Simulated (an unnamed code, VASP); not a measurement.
**Two plane-wave programs on Pb**

INCAR

```
PREC     = Accurate       # precision mode
ENCUT    = 500            # plane-wave cutoff, eV
EDIFF    = 1E-6           # SCF threshold, eV
ISMEAR   = -1             # smearing method
SIGMA    = 0.08           # smearing width, eV
LREAL    = False          # projectors in reciprocal space
LASPH    = True           # aspherical terms in the spheres
NELM     = 120            # most SCF steps
ALGO     = Normal         # electronic algorithm
ISIF     = 2              # what is computed and relaxed
LWAVE    = False          # write WAVECAR
LCHARG   = False          # write CHGCAR
GGA      = PE             # functional
NBANDS   = 13             # bands
GGA_COMPAT= False
```

KPOINTS

```
regular mesh
0
Gamma
  16 16 16
```

File POSCAR:

```
Pb
1.0
    0.0000000000      2.0109195403      2.0109195403
    2.0109195403      0.0000000000      2.0109195403
    2.0109195403      2.0109195403      0.0000000000
Pb
1
Direct
    0.0000000000      0.0000000000      0.0000000000
```

Input for the unnamed code:

```yaml
crystal:
  lattice:
    - [0.0, 2.0109195403, 2.0109195403]
    - [2.0109195403, 0.0, 2.0109195403]
    - [2.0109195403, 2.0109195403, 0.0]
  atoms:
    - { symbol: Pb, position: [0.0, 0.0, 0.0] }
kpoints:
  mp_grid: { grid: [16, 16, 16] }
scf:
  occupations: { method: fermi_dirac, width: 0.08 }
hamiltonian:
  xc: pbe
  pseudopotentials: { kind: paw }
output:
  forces: true
  stress: true
  eigenvalues: true
```

Change from the starting cell: volume scaled by 0.508, to set the pressure.

Alike in both runs: task single point; functional PBE; k mesh 16 × 16 × 16; occupations fermi-dirac, width 0.08 eV; no spin polarisation.

```csv
,VASP,unnamed code
version,VASP 6.6.1,unnamed code
potentials or method,"VASP PAW PBE potentials, release 64 (Pb_d)","PAW with the unnamed code's default frozen-core files, scalar-relativistic"
plane-wave cutoff (eV),500,420
valence electrons in the cell,14,14
```

```csv
,VASP,unnamed code,unnamed code less VASP
pressure (GPa),141.2,141.4,+0.18
```

Both programs put the cell under a high pressure, so it lies far from rest at this level.

Spin-orbit coupling is off throughout. Noted on VASP's run: the cell as given lies far from equilibrium.

How long it took:

|  | unnamed code | VASP |
| --- | --- | --- |
| wall time | 0.97 s | not given |
| run on | 1 thread | 1 core |
| processor | Intel Xeon 6975P-C (Granite Rapids) | Intel Xeon 8259CL |
| launch command | `dft run input.yaml --threads 1 --pin off --max-ram 3584MiB --backend cpu --events-out ev --progress --plain --runs-dir out` | `mpirun -np 1 vasp_std > vasp.out` |

Each time is that of a single run on a shared host, so it is rough. A time includes anything else that the run computed. The unnamed code was a development build.
